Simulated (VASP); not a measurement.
# Nb (Im-3m) in VASP: further runs

Runs on Nb. Level: LDA. Tasks: single point.

Everything below comes from runs of VASP 6.6.1. Logs are shortened: lines on timing, memory, paths and dates and some standing lists are left out, and cuts for length are marked.

### Step 1. The cell of the first run

It takes space group Im-3m (No. 229, cubic). Conventional cell: a = 3.318 Å, b = 3.318 Å, c = 3.318 Å, α = 90.00°, β = 90.00°, γ = 90.00°. Nb (site symmetry m-3m) has 14 Nb at 2.87 to 3.32 Å within 3.8 Å.

### Step 2. Single point, LDA

INCAR reads:

```
PREC = Accurate ; ENCUT = 500
EDIFF = 1E-6 ; ISMEAR = 0
SIGMA = 0.1 ; LREAL = F
LASPH = T ; NELM = 120
ALGO = Normal ; ISIF = 2
LWAVE = F ; LCHARG = F
NBANDS = 12 ; GGA_COMPAT = F
```

KPOINTS reads:

```
regular mesh
0
Gamma
  8 8 8
```

POSCAR reads:

```
Nb
1.0
   -1.6588161900      1.6588161900      1.6588161900
    1.6588161900     -1.6588161900      1.6588161900
    1.6588161900      1.6588161900     -1.6588161900
Nb
1
Direct
    0.0000000000      0.0000000000      0.0000000000
```

Potentials or basis: VASP PAW LDA potentials, release 64 (Nb_sv).

Command:

```bash
> cat potpaw_LDA.64/Nb_sv/POTCAR > POTCAR
> mpirun -np 1 vasp_std > vasp.out
```

OUTCAR:

```text
PREC = Accurate
   ENCUT = 500
   EDIFF = 1E-6
   ISMEAR = 0
   LREAL = F
   LASPH = T
   NELM = 120
   ISIF = 2

 ion  position               nearest neighbor table
   1  0.000  0.000  0.000-

  LATTYP: Found a body centered cubic cell.
 ALAT       =     3.3176323800

  Lattice vectors:

 A1 = (  -1.6588161900,   1.6588161900,   1.6588161900)
 A2 = (   1.6588161900,  -1.6588161900,   1.6588161900)
 A3 = (   1.6588161900,   1.6588161900,  -1.6588161900)

Analysis of symmetry for initial positions (statically):
=====================================================================
 Subroutine PRICEL returns:
 Original cell was already a primitive cell.

 Routine SETGRP: Setting up the symmetry group for a
 body centered cubic supercell.

 Subroutine GETGRP returns: Found 48 space group operations
 (whereof 48 operations were pure point group operations)
 out of a pool of 48 trial point group operations.

The static configuration has the point symmetry O_h .

Analysis of symmetry for dynamics (positions and initial velocities):
=====================================================================
 Subroutine PRICEL returns:
 Original cell was already a primitive cell.

 Routine SETGRP: Setting up the symmetry group for a
 body centered cubic supercell.

 Subroutine GETGRP returns: Found 48 space group operations
 (whereof 48 operations were pure point group operations)
 out of a pool of 48 trial point group operations.

The dynamic configuration has the point symmetry O_h .

 Subroutine INISYM returns: Found 48 space group operations
 (whereof 48 operations are pure point group operations),
 and found     1 'primitive' translations

----------------------------------------------------------------------------------------

                                     Primitive cell

  volume of cell :      18.2581

  direct lattice vectors                    reciprocal lattice vectors
    -1.658816190  1.658816190  1.658816190     0.000000000  0.301419773  0.301419773
     1.658816190 -1.658816190  1.658816190     0.301419773  0.000000000  0.301419773
     1.658816190  1.658816190 -1.658816190     0.301419773  0.301419773  0.000000000

  length of vectors
     2.873153921  2.873153921  2.873153921     0.426271931  0.426271931  0.426271931

  position of ions in fractional coordinates (direct lattice)
     0.000000000  0.000000000  0.000000000

  ion indices of the primitive-cell ions
   primitive index   ion index
                 1           1

[... 81 lines left out ...]
   PSTRESS=    0.0 pullay stress
   NELECT =      13.0000    total number of electrons
   NUPDOWN=      -1.0000    fix difference up-down
   EMIN   =  10.00;   EMAX   =-10.00  energy-range for DOS
   EFERMI =   0.00;   METHOD = LEGACY
   ISMEAR =     0;   SIGMA  =   0.10  broadening in eV -4-tet -1-fermi 0-gaus
   EFERMI_NEDOS =   21; number of points for ismear=-14 and -15
   IALGO  =     38    algorithm
   IMIX   =      4    mixing-type and parameters
     AMIX     =   0.40;   BMIX     =  1.00
     AMIX_MAG =   1.60;   BMIX_MAG =  1.00
  volume/ion in A,a.u.               =      18.26       123.21
  Fermi-wavevector in a.u.,A,eV,Ry     =   1.461855  2.762506 29.075930  2.137021
  Thomas-Fermi vector in A             =   2.578137
   LORBIT       =      0    0 simple, 1 ext, 2 COOP (PROOUT), +10 PAW based schemes
   GGA     = CA    functional components
   LHFCALC =     F    Hartree Fock is set to
   AEXX    =    0.0000 exact exchange contribution
   IVDW    =     0    specifies the selected vdW correction
   LEPSILON=     F    determine dielectric tensor
   LRPA    =     F    only Hartree local field effects (RPA)
 non-spin polarized calculation
 Gauss-broadening in eV      SIGMA  =   0.10
  energy-cutoff  :      500.00
  volume of cell :       18.26
 maximum number of plane-waves:       476
 NGX is ok and might be reduce to    24

 number of electron      12.9999999 magnetization

 Free energy of the ion-electron system (eV)
  ---------------------------------------------------
  ext. energy  EPLUGINS =         0.00000000
  ---------------------------------------------------
  free energy    TOTEN  =       -11.24376869 eV

  energy without entropy =      -11.23681005  energy(sigma->0) =      -11.24028937

 E-fermi :  10.6583     XC(G=0): -12.6491

 val. band max:       10.6088592193   @ k =   0.3750   0.2500   0.0000
 cond. band min:      10.6838210705   @ k =   0.2500   0.0000   0.0000
 fundamental gap:      0.0749618512
 Fermi energy:        10.6582561278

 k-point     1 :       0.0000    0.0000    0.0000
  band No.  band energies     occupation
      1     -43.3112      2.00000
      2     -18.7880      2.00000
      3     -18.7880      2.00000
      4     -18.7880      2.00000
      5       4.9001      2.00000
      6      11.1250      0.00000
      7      11.1250      0.00000
      8      11.1250      0.00000
      9      13.9849      0.00000
     10      13.9849      0.00000
     11      25.0058      0.00000
     12      25.0058      0.00000
[... 331 lines left out ...]
 k-point    24 :      -0.3750    0.3750    0.2500
  band No.  band energies     occupation
      1     -43.0208      2.00000
      2     -19.7671      2.00000
      3     -19.3901      2.00000
      4     -19.2725      2.00000
      5       8.4505      2.00000
      6       8.9587      2.00000
      7      11.7269      0.00000
      8      12.4680      0.00000
      9      15.1815      0.00000
     10      16.4900      0.00000
     11      24.4076      0.00000
     12      26.2330      0.00000

 [... further k-points ...]

------------------------ aborting loop because EDIFF is reached ----------------------------------------

  FORCE on cell =-STRESS in cart. coord.  units (eV):
  Direction    XX          YY          ZZ          XY          YZ          ZX
  --------------------------------------------------------------------------------------
  -------------------------------------------------------------------------------------
  Total       -1.2077489     -1.2077489     -1.2077489      0.0000000      0.0000000     -0.0000000
  in kB     -105.9820853   -105.9820853   -105.9820853      0.0000000      0.0000000     -0.0000000
  external PRESSURE =    -105.9820853 kB  Pullay stress =       0.0000000 kB

 VOLUME and BASIS-vectors are now :
 -----------------------------------------------------------------------------
  energy-cutoff  :      500.00
  volume of cell :       18.26
      direct lattice vectors                 reciprocal lattice vectors
    -1.658816190  1.658816190  1.658816190     0.000000000  0.301419773  0.301419773
     1.658816190 -1.658816190  1.658816190     0.301419773  0.000000000  0.301419773
     1.658816190  1.658816190 -1.658816190     0.301419773  0.301419773  0.000000000

 POSITION                                       TOTAL-FORCE (eV/Angst)
 -----------------------------------------------------------------------------------
      0.00000      0.00000      0.00000         0.000000     -0.000000     -0.000000
 -----------------------------------------------------------------------------------
    total drift:                               -0.000000      0.000000      0.000000

  FREE ENERGIE OF THE ION-ELECTRON SYSTEM (eV)
  ---------------------------------------------------
  free  energy   TOTEN  =       -11.2437686896 eV

  energy  without entropy=      -11.2368100487  energy(sigma->0) =      -11.24028937
```

Run time: 8.5 s. Hardware: 1 thread of Intel Xeon (Emerald Rapids), shared host; peak memory 0.13 GiB.

What came out:

| Quantity | Value |
| --- | --- |
| Free energy | -11.2438 eV |
| Pressure | -10.6 GPa |
| Band gap on the k mesh | zero (an odd number of electrons rules out a gap without spin polarisation) |

Levels at points of the mesh, in eV from the Fermi level:
| k point | band 2 | band 3 | band 4 | band 5 | band 6 | band 7 | band 8 | band 9 | band 10 | band 11 |
| --- | --- | --- | --- | --- | --- | --- | --- | --- | --- | --- |
| (0.00, 0.00, 0.00) | -29.45 | -29.45 | -29.45 | -5.76 | 0.47 | 0.47 | 0.47 | 3.33 | 3.33 | 14.35 |
| (0.50, 0.00, 0.00) | -30.77 | -29.86 | -29.46 | -3.54 | -1.51 | 2.42 | 3.35 | 4.01 | 6.40 | 11.75 |
| (0.50, 0.50, 0.50) | -30.35 | -30.35 | -30.35 | -3.52 | -3.52 | 5.64 | 5.64 | 5.64 | 9.09 | 9.09 |

Caveat: the cell stands under tension.

### Step 3. Single point, LDA (18.67 Å³/atom)

This run uses another cell than the first one, of 18.67 Å³/atom.

INCAR reads:

```
PREC = Accurate
ENCUT = 500
EDIFF = 1E-6
ISMEAR = 0
SIGMA = 0.1
LREAL = F
LASPH = T
NELM = 120
ALGO = Normal
ISIF = 2
LWAVE = F
LCHARG = T
GGA = CA
LELF = T
LVHAR = T
NBANDS = 12
GGA_COMPAT = F
```

KPOINTS reads:

```
regular mesh
0
Gamma
  18 18 18
```

POSCAR reads:

```
Nb
1.0
   -1.6711569302      1.6711569302      1.6711569302
    1.6711569302     -1.6711569302      1.6711569302
    1.6711569302      1.6711569302     -1.6711569302
Nb
1
Direct
    0.0000000000      0.0000000000      0.0000000000
```

Potentials or basis: VASP PAW LDA potentials, release 64 (Nb_sv).

Command:

```bash
> cat potpaw_LDA.64/Nb_sv/POTCAR > POTCAR
> mpirun -np 1 vasp_std > vasp.out
```

It took 24 s on 1 thread of Intel Xeon (Emerald Rapids), shared host; peak memory 0.15 GiB.

It converged, with:

```yaml
Free_energy: -11.1874 eV
Pressure: -14.1 GPa
Band_gap_on_the_k_mesh: zero (an odd number of electrons rules out a gap without spin polarisation)
```

Levels at points of the mesh, in eV from the Fermi level:
```csv
k point,band 2,band 3,band 4,band 5,band 6,band 7,band 8,band 9,band 10,band 11
"(0.00, 0.00, 0.00)",-29.62,-29.62,-29.62,-5.83,0.37,0.37,0.37,3.15,3.15,14.17
"(0.50, 0.00, 0.00)",-30.85,-30.01,-29.63,-3.57,-1.56,2.20,3.16,3.81,6.12,11.50
"(0.50, 0.50, 0.50)",-30.46,-30.46,-30.46,-3.51,-3.51,5.39,5.39,5.39,8.80,8.80
```

Caveat: the cell stands under tension.

The gap in the log of VASP goes by the Fermi energy; the results here count the filled bands.